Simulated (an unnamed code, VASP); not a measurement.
One calculation of TiAl2N3, two programs

```xyz
12
Lattice="3.1624 0.0000 0.0000 -1.5812 2.7387 0.0000 0.0000 0.0000 15.5794" Properties=species:S:1:pos:R:3 pbc="T T T"
Ti    1.5812    0.9129   12.9933
Ti    0.0000    1.8258    5.2036
Al    1.5812    0.9129    2.5390
Al    1.5812    0.9129    7.8365
Al    0.0000    1.8258   10.3286
Al    0.0000    1.8258   15.6262
N     1.5812    0.9129    4.4625
N     1.5812    0.9129    9.7672
N     1.5812    0.9129   15.0599
N     0.0000    1.8258    1.9775
N     0.0000    1.8258    7.2702
N     0.0000    1.8258   12.2522
```

Alike in both runs: functional PBE; k mesh 6 × 6 × 1; occupations gaussian, width 0.1 eV; collinear spin.

The unnamed code relaxed the structure, and its values are those at the end. VASP's run is a single point on that final structure, the one shown.

|  | VASP | unnamed code |
| --- | --- | --- |
| version | VASP 6.6.1 | unnamed code |
| potentials or method | VASP PAW PBE potentials, release 64 (Ti_sv, Al, N) | scalar-relativistic, plane waves, PAW |
| plane-wave cutoff (eV) | 600 | 420 |
| valence electrons in the cell | 66 | 66 |

```tsv
	VASP	unnamed code	unnamed code less VASP
gap on the k mesh at the Fermi level (eV)	none	none	-
pressure (GPa)	-0.2	0.0	+0.20
rms of the force components (eV/Å)	0.013	0.003	-0.0104
net moment per atom (μB)	0.05	0.05	0.000
size of the moment on the site where the two differ most (μB)	0.18	0.13	-0.053
```

Site moments also hang on the region over which each program counts them. A gap of «none» marks a metal or a gap that the smearing closes.

The k mesh is coarse, so the values compare programs but aren't converged.

How long it took:

|  | unnamed code | VASP |
| --- | --- | --- |
| wall time | 136 s | not given |
| run on | 1 thread | 1 core |
| processor | Intel Xeon Platinum 8259CL (Skylake/Cascade Lake) | virtual AMD Turin |
| launch command | `dft run input.yaml --threads 1 --pin off --max-ram 2560MiB --backend cpu --events-out ev --progress --plain --runs-dir out` | `mpirun -np 1 vasp_std > vasp.out` |

Each time is that of a single run on a host shared with other jobs, which can slow it. The unnamed code's time covers its whole relaxation, of 8 steps. The unnamed code was a development build.
